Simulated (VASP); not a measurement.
Here is a VASP 6.6.1 calculation.

INCAR

```
ALGO     = Normal         # electronic algorithm
EDIFF    = 1E-8           # SCF threshold, eV
ENCUT    = 600            # plane-wave cutoff, eV
GGA      = PS             # functional
IBRION   = 6              # ionic algorithm
ISIF     = 3              # what is computed and relaxed
ISMEAR   = 0              # smearing method
LASPH    = True           # aspherical terms in the spheres
LCHARG   = False          # write CHGCAR
LREAL    = False          # projectors in reciprocal space
LWAVE    = False          # write WAVECAR
NBANDS   = 11             # bands
NELM     = 100            # most SCF steps
NFREE    = 2            
NSW      = 1              # ionic steps
POTIM    = 0.015          # step
PREC     = Accurate       # precision mode
SIGMA    = 0.01           # smearing width, eV
```

KPOINTS

```
k-points
0
Gamma
  8 8 8
```

The input POSCAR:

```
BeTe
1.0
    0.0000000000      2.5496329447      2.5496329447
    2.5496329447      0.0000000000      2.5496329447
    2.5496329447      2.5496329447      0.0000000000
Be Te
1 1
Direct
    0.0000000000      0.0000000000      0.0000000000
    0.7500000000      0.7500000000      0.7500000000
```

Potentials or basis: VASP PAW PBE potentials, release 64 (Be, Te).

The run is started by

```bash
$ cat potpaw_PBE.64/Be/POTCAR potpaw_PBE.64/Te/POTCAR > POTCAR
$ mpirun -np 1 vasp_std > vasp.out
```

Question: Estimate the elastic constants C11, C12, C44.

Answer: 211, 144, 68 GPa.

Question: What does it give for the Voigt bulk modulus?

Answer: 166 GPa.

Question: Estimate the highest phonon frequency at Γ, LO-TO splitting left out.

Answer: 674 cm⁻¹.

Phonon frequencies in cm⁻¹ (negative: imaginary):
| q point | frequencies |
| --- | --- |
| (0.000, 0.000, 0.000) | 0 0 0 674 674 674 |

On the elastic constants: the cell is under a pressure of 30.6 GPa, the mean of the first three numbers on OUTCAR's first "in kB" line. By the convention of its IBRION = 6 tables, VASP leaves the pressure out of the nine constants of the upper-left block (C11, C12, …, C33). The slopes of stress against strain, which give the moduli and decide stability, include it. So 30.6 GPa was added to those nine, and the others, such as C44, are unchanged. That makes C11 211 GPa in place of 180, and the Voigt bulk modulus 166 GPa in place of 136.

Caveat: the cell is under stress, which shifts elastic constants; the PAW data sets were made with another functional, which shifts forces and pressure a little.

Cost: the PBEsol elastic-constant run behind this (2 atoms in its input) took 5.4 min on one MPI rank of AMD EPYC 7R13 (Zen 3). The host was shared with other jobs.
